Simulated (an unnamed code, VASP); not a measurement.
## One calculation of In2Te2O, two programs

```
In Te O
1.0
     4.55177    0.00000    0.00000
    -2.27589    3.94195    0.00000
     0.00000    0.00000    9.18903
In Te O
2 2 1
Direct
  0.00000 0.00000 0.78576
  0.00000 0.00000 0.21424
  0.33333 0.66667 0.34647
  0.66667 0.33333 0.65353
  0.00000 0.00000 0.00000
```

Alike in both runs: functional PBE; k mesh 3 × 3 × 2; occupations gaussian, width 0.15 eV; no spin polarisation.

The unnamed code relaxed the structure, and its values are those at the end. VASP's run is a single point on that final structure, the one shown.

|  | VASP | unnamed code |
| --- | --- | --- |
| version | VASP 6.6.1 | unnamed code |
| potentials or method | VASP PAW PBE potentials, release 64 (In_d, Te, O) | scalar-relativistic, plane waves, PAW |
| plane-wave cutoff (eV) | 520 | 420 |
| valence electrons in the cell | 44 | 64 |

The unnamed code gave:

* gap on the k mesh at the Fermi level (eV): 0.62
* least direct gap on the mesh (eV): 0.62
* pressure (GPa): 0.2
* rms of the force components (eV/Å): 0.027

Question: Which values does VASP return?

Answer: gap on the k mesh at the Fermi level (eV): 0.59; least direct gap on the mesh (eV): 0.59; pressure (GPa): 0.2; rms of the force components (eV/Å): 0.033.

VASP's potentials hold 44 valence electrons a cell and the unnamed code's 64, so a difference there can come from the potentials and not from the codes.

The k mesh is coarse, so the values compare programs but aren't converged. Neither program's run includes spin-orbit coupling.

Cost of the runs:

- unnamed code: 134 s of wall time on 1 thread of an Intel Xeon at 2.5 GHz (Skylake/Cascade Lake), started by `dft run input.yaml --threads 1 --pin off --max-ram 2560MiB --backend cpu --events-out ev --progress --plain --runs-dir out`.

Each run was timed once on a shared host, so it is rough. The unnamed code's time covers its whole relaxation, of 14 steps. The unnamed code was a development build. These times show the scale of the cost.
